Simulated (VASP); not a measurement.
Here is a VASP 6.6.1 calculation.

The input INCAR:

```
SYSTEM = Cd2TeS
PREC = Accurate ; ENCUT = 520
EDIFF = 1E-6 ; ISMEAR = 0
SIGMA = 0.1 ; LREAL = .FALSE.
LASPH = .TRUE. ; NELM = 100
ALGO = Normal ; ISIF = 2
LWAVE = .FALSE. ; LCHARG = .FALSE.
GGA = PS ; NBANDS = 26
```

File KPOINTS:

```
Automatic mesh
0
G
  10 10 6
  0 0 0
```

Contents of POSCAR:

```
Cd2TeS
1.0
    4.6546442866      0.0041756844     -0.0044866396
   -2.3237058945      4.0081012191     -0.0026424631
   -0.0073423314     -0.0092324365      7.5476985388
Cd Te S
2 1 1
Direct
    0.6830025739      0.3674683710      0.4948443075
    0.0250377473     -0.0460791861      0.0203648460
   -0.0501819943      0.0170233311      0.6425792074
    0.6754750132      0.3282541440      0.0902102636
```

Potentials or basis: VASP PAW PBE potentials, release 64 (Cd, Te, S).

Run with:

```console
$ cat potpaw_PBE.64/Cd/POTCAR potpaw_PBE.64/Te/POTCAR potpaw_PBE.64/S/POTCAR > POTCAR
$ mpirun -np 1 vasp_std > vasp.out
```

(1) What does it give for the pressure?

(2) Predict the largest force.

## Answers

(1) -4.9 GPa.

(2) 0.957 eV/Å.

Caveat: the cell differs from its parent crystal (atoms moved at random and the cell strained at random); the PAW data sets were made with another functional, which shifts forces and pressure a little.

The PBEsol single point behind this (4 atoms in its input) took 15 min of wall time on one MPI rank of AMD EPYC 9R45 (Zen 5). The host was shared, so the time is rough.
